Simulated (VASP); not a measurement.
## B3Ru: relaxation of cell and atoms with PBE

B3Ru:

```xyz
4
Lattice="0.0000 2.5539 2.5539 2.5539 0.0000 2.5539 2.5539 2.5539 0.0000" Properties=species:S:1:pos:R:3 pbc="T T T"
B     1.2770    1.2770    1.2770
B     3.8309    3.8309    3.8309
B     2.5539    2.5539    2.5539
Ru    0.0000    0.0000    0.0000
```

The cell was generated, and may not be a known phase.

- Program: VASP 6.6.1
- Task: relaxation of cell and atoms
- Functional: PBE
- Potentials or basis: VASP PAW PBE potentials, release 64 (B, Ru_pv)
- Cutoff: 500 eV
- k mesh: 16 × 16 × 16
- Occupations: gaussian, width 0.1 eV
- Spin: no spin polarisation
- Dipole correction: no
- Further INCAR settings: ALGO = Normal; EDIFF = 1e-07; IBRION = 2; EDIFFG = -0.01; NSW = 100; ISIF = 3

The relaxed volume is 8.32 Å³/atom. The relaxed cell is a = 3.610 Å, b = 3.610 Å, c = 3.610 Å, α = 60.00°, β = 60.00°, γ = 60.00°, the space group after relaxing (to 0.1 Å) is Fm-3m (No. 225) and the energy gained by relaxing is 0.0 meV/atom. The ionic steps are 3 and the pressure after relaxing is 0.0 GPa. The band gap on the k mesh is zero (an odd number of electrons rules out a gap without spin polarisation).

Final structure:
```
CELL_PARAMETERS angstrom
0.00000 2.55258 2.55258
2.55258 0.00000 2.55258
2.55258 2.55258 0.00000
ATOMIC_POSITIONS crystal
B 0.25000 0.25000 0.25000
B 0.75000 0.75000 0.75000
B 0.50000 0.50000 0.50000
Ru 0.00000 0.00000 0.00000
```

Levels at points of the mesh, in eV from the Fermi level:
| k point | band 9 | band 10 | band 11 | band 12 | band 13 | band 14 | band 15 |
| --- | --- | --- | --- | --- | --- | --- | --- |
| (0.00, 0.00, 0.00) | -2.81 | -1.29 | -1.29 | -1.29 | -0.79 | 3.09 | 5.07 |
| (0.50, 0.00, 0.00) | -2.61 | -2.61 | -1.57 | -0.56 | -0.56 | 3.26 | 3.26 |
| (0.50, 0.50, 0.00) | -2.80 | -2.80 | -1.91 | -1.50 | 2.05 | 4.60 | 5.79 |

Wall time 110 s on 1 thread of Intel Xeon 8259CL, on a shared host, peak memory 0.21 GiB.

Caveat: an odd number of electrons without spin polarisation forces a metal; a magnetic or distorted state may lie lower.
